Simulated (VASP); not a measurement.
Input of a VASP 6.6.1 run:

The input INCAR:

```
ALGO     = Normal         # electronic algorithm
EDIFF    = 1E-7           # SCF threshold, eV
ENCUT    = 520            # plane-wave cutoff, eV
GGA      = PE             # functional
ISIF     = 2              # what is computed and relaxed
ISMEAR   = 0              # smearing method
ISPIN    = 2              # spin polarisation
LASPH    = True           # aspherical terms in the spheres
LCHARG   = False          # write CHGCAR
LORBIT   = 11             # projections on sites
LREAL    = False          # projectors in reciprocal space
LWAVE    = False          # write WAVECAR
MAGMOM   = 0 1 1 1 1      # initial moments
NBANDS   = 26             # bands
NELM     = 150            # most SCF steps
PREC     = Accurate       # precision mode
SIGMA    = 0.1            # smearing width, eV
```

The input KPOINTS:

```
k-points
0
Gamma
  6 6 6
```

Contents of POSCAR:

```
AlO4
1.0
   -3.5245148426      3.5245148426      1.4170990049
    3.5245148426     -3.5245148426      1.4170990049
    3.5245148426      3.5245148426     -1.4170990049
Al O
1 4
Direct
    0.0000000000      0.0000000000      0.0000000000
    0.3033919857      0.5031134330      0.8065054188
    0.6966080143      0.4968865670      0.1934945812
    0.5031134330      0.6966080143      0.1997214473
    0.4968865670      0.3033919857      0.8002785527
```

Potentials or basis: VASP PAW PBE potentials, release 64 (Al, O).

Command:

```console
$ cat potpaw_PBE.64/Al/POTCAR potpaw_PBE.64/O/POTCAR > POTCAR
$ mpirun -np 1 vasp_std > vasp.out
```

Problem. Estimate the site moments.

Solution. Al -0.03; O +0.64 μB.

Problem. Estimate the largest force.

Solution. 0.026 eV/Å.

Problem. What does it give for the net moment?

Solution. 3.00 μB per cell.

Stress tensor (GPa, compression positive):
```
 0.31  0.00  0.00
 0.00  0.31  0.00
 0.00  0.00 -0.17
```

Caveat: the k points lie up to 0.40 Å⁻¹ apart.

Run time: the PBE single point behind this (5 atoms in its input) took 2.8 min (wall time) on one MPI rank of AMD EPYC 7R13 (Zen 3). The host was shared, so the time is rough.
